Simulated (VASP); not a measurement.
Wanted: the native input for a VASP 6.6.1 run.

```yaml
Task: single point
Functional: PBE
Potentials_or_basis: VASP PAW PBE potentials, release 64 (W_sv, C)
Cutoff: 520 eV
k_mesh: 11 × 11 × 10
Occupations: gaussian, width 0.2094 eV
Spin: non-collinear spin, typed start, spin-orbit coupling
Starting_moments: "[[0.0, 0.0, 1.0], [0.0, 0.0, 0.0]] μB"
Dipole_correction: no
Further_INCAR_settings: ALGO = Normal; EDIFF = 1e-07; NBANDS = 30
```

The structure of WC lies in POSCAR:

```
WC
1.0
    2.9279735000      0.0000000000      0.0000000000
   -1.4639867500      2.5357003900      0.0000000000
    0.0000000000      0.0000000000      2.8653961200
W C
1 1
Direct
    0.0000000000      0.0000000000      0.0000000000
    0.6666700000      0.3333300000      0.5000000000
```

The input as run:

INCAR

```
PREC = Accurate
ENCUT = 520
EDIFF = 1E-7
ISMEAR = 0
SIGMA = 0.2094
LREAL = False
LASPH = True
NELM = 150
ALGO = Normal
ISIF = 2
LWAVE = False
LCHARG = False
MAGMOM = 0 0 1 0 0 0
LORBIT = 11
LSORBIT = True
GGA_COMPAT = False
LORBMOM = True
LMAXMIX = 4
GGA = PE
NBANDS = 30
```

KPOINTS

```
Automatic mesh
0
Gamma
  11 11 10
```

Potentials or basis: VASP PAW PBE potentials, release 64 (W_sv, C).

Launch:

```console
$ cat potpaw_PBE.64/W_sv/POTCAR potpaw_PBE.64/C/POTCAR > POTCAR
$ mpirun -np 1 vasp_ncl > vasp.out
```

It gave:

| Item | Value |
| --- | --- |
| Pressure | -2.5 GPa |
| Net moment | 0.00 μB per cell |
| Valence electrons inside the program's atomic spheres | W 12.12; C 2.40 |

Run time: 5.2 min on 1 thread of Intel(R) Xeon(R) 6975P-C (Granite Rapids), on a shared host, peak memory 0.71 GiB.
